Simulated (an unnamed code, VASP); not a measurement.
**ZrC4: VASP beside the unnamed code**

The input INCAR:

```
PREC = Accurate
ENCUT = 600
EDIFF = 1E-6
ISMEAR = 0
SIGMA = 0.1
LREAL = False
LASPH = True
NELM = 100
ALGO = Normal
ISIF = 3
LWAVE = False
LCHARG = False
GGA = PE
IBRION = 2
NSW = 100
EDIFFG = -0.01
```

Contents of KPOINTS:

```
regular mesh
0
Gamma
  12 12 10
```

POSCAR

```
ZrC4
1.0
    3.7678123154      0.0000000000      0.0000000000
   -1.8839061577      3.2630211818      0.0000000000
    0.0000000000      0.0000000000      4.2420012512
Zr C
1 4
Direct
    0.0000000000      0.0000000000      0.5000000000
    0.5000000000      0.0000000000      0.0000000000
    0.0000000000      0.5000000000      0.0000000000
    0.5000000000      0.5000000000      0.0000000000
    0.0000000000      0.0000000000      0.0000000000
```

Input for the unnamed code:

```yaml
crystal:
  lattice:
    - [3.7678123154, 0.0, 0.0]
    - [-1.8839061577, 3.2630211818, 0.0]
    - [0.0, 0.0, 4.2420012512]
  atoms:
    - { symbol: Zr, position: [0.0, 0.0, 0.5] }
    - { symbol: C, position: [0.5, 0.0, 0.0] }
    - { symbol: C, position: [0.0, 0.5, 0.0] }
    - { symbol: C, position: [0.5, 0.5, 0.0] }
    - { symbol: C, position: [0.0, 0.0, 0.0] }
basis:
  ecutwfc: 420
kpoints:
  mp_grid: { grid: [12, 12, 10] }
hamiltonian:
  xc: pbe
scf:
  occupations: { method: gaussian, width: 0.1 }
output:
  forces: true
  stress: true
  eigenvalues: true
  write_density: true
  write_potential: true
  elf: true
  volumetric_format: npy
relax:
  adjacent_minimum: "off"
  f_tol: 0.01
  max_steps: 80
  cell: { stress_tol: 0.05 }
```

Alike in both runs: task relaxation of cell and atoms; functional PBE; k mesh 12 × 12 × 10; occupations gaussian, width 0.1 eV; no spin polarisation.

|  | VASP | unnamed code |
| --- | --- | --- |
| version | VASP 6.6.1 | unnamed code |
| potentials or method | VASP PAW PBE potentials, release 64 (Zr_sv, C) | scalar-relativistic, plane waves, PAW |
| plane-wave cutoff (eV) | 600 | 420 |
| valence electrons in the cell | 28 | 28 |

```csv
,VASP,unnamed code,unnamed code less VASP
"gap on the k mesh at the Fermi level, each at its own relaxed structure (eV)",none,none,-
relaxed volume (Å³/atom),10.57,10.57,+0.003
relaxed length of the cell vector where the two differ most in proportion (Å),4.259,4.257,-0.0019
```

A gap of «none» marks a metal or a gap that the smearing closes.

Time and hardware:

|  | VASP | unnamed code |
| --- | --- | --- |
| wall time | not given | 29 s |
| run on | 1 core | 1 thread |
| processor | AMD EPYC 9R45 (Zen 5) | Arm Neoverse V2 |
| launch command | `mpirun -np 1 vasp_std > vasp.out` | `dft run input.yaml --threads 1 --pin off --max-ram 2560MiB --backend cpu --events-out ev --progress --plain --runs-dir out` |

Each time is that of a single run on a shared host, so it is rough. The unnamed code's time covers its whole relaxation, of 5 steps. The unnamed code was a development build. These times show the scale of the cost.
